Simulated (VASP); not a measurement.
**HPbNO4: single point with PBE**

Crystal: HPbNO4.

```
H Pb N O
1.0
     3.85944   -0.00261   -0.04572
     0.16873    4.33725   -0.01700
     0.74364    0.83831    5.87987
H Pb N O
1 1 1 4
Direct
  0.61666 0.89545 0.19786
  0.64666 0.44640 0.91671
  0.71301 0.23859 0.50092
  0.16920 0.46922 0.77817
  0.62842 0.97079 0.49851
  0.56668 0.92566 0.03767
  0.77843 0.42294 0.32016
```

- Program: VASP 6.6.1
- Task: single point
- Functional: PBE
- Potentials or basis: VASP PAW PBE potentials, release 64 (H, Pb_d, N, O)
- Cutoff: 520 eV
- k mesh: 10 × 8 × 6
- Occupations: gaussian, width 0.01 eV
- Spin: no spin polarisation

```
Pressure               : 0.6 GPa
Largest force          : 0.628 eV/Å
Band gap on the k mesh : 0.22 eV (least direct gap 0.34 eV)
```

Forces on the atoms (eV/Å):
```
H    0.027 -0.007  0.101
Pb  -0.001  0.005 -0.003
N    0.132  0.361  0.308
O   -0.002 -0.002 -0.023
O   -0.188 -0.599  0.033
O   -0.022  0.002 -0.076
O    0.055  0.240 -0.340
```

Stress tensor (GPa, compression positive):
```
 0.12  0.42 -0.07
 0.42  1.21 -0.43
-0.07 -0.43  0.53
```

Levels at points of the mesh, in eV from the valence-band top:
```tsv
k point	band 19	band 20	band 21	band 22	band 23	band 24	band 25	band 26
(0.00, 0.00, 0.00)	-1.60	-1.15	-0.97	-0.66	1.17	2.89	5.21	7.03
(0.50, 0.00, 0.00)	-1.61	-1.23	-0.82	-0.04	1.40	2.93	6.57	7.13
(0.00, 0.50, 0.00)	-1.35	-1.18	-0.89	-0.46	1.53	2.93	5.67	6.15
(0.50, 0.50, 0.00)	-1.79	-1.49	-0.71	-0.08	2.72	3.09	6.13	6.50
(0.00, 0.00, 0.50)	-1.78	-1.18	-0.98	-0.25	0.22	2.98	5.66	7.95
(0.50, 0.00, 0.50)	-1.80	-1.28	-0.85	-0.69	1.58	2.89	6.68	7.30
(0.00, 0.50, 0.50)	-1.29	-1.16	-1.08	-0.82	1.31	2.96	6.16	6.46
(0.50, 0.50, 0.50)	-1.79	-1.55	-0.72	-0.14	2.73	2.82	6.21	6.72
```

Run time: 16 min on 1 thread of Intel Xeon 8481C (shared host), peak memory 0.71 GiB.

Caveat: the standard files for N, O and F lose accuracy on very short bonds; spin-orbit coupling is left out, which moves the levels of the heavy elements. A k mesh can miss the band edges.
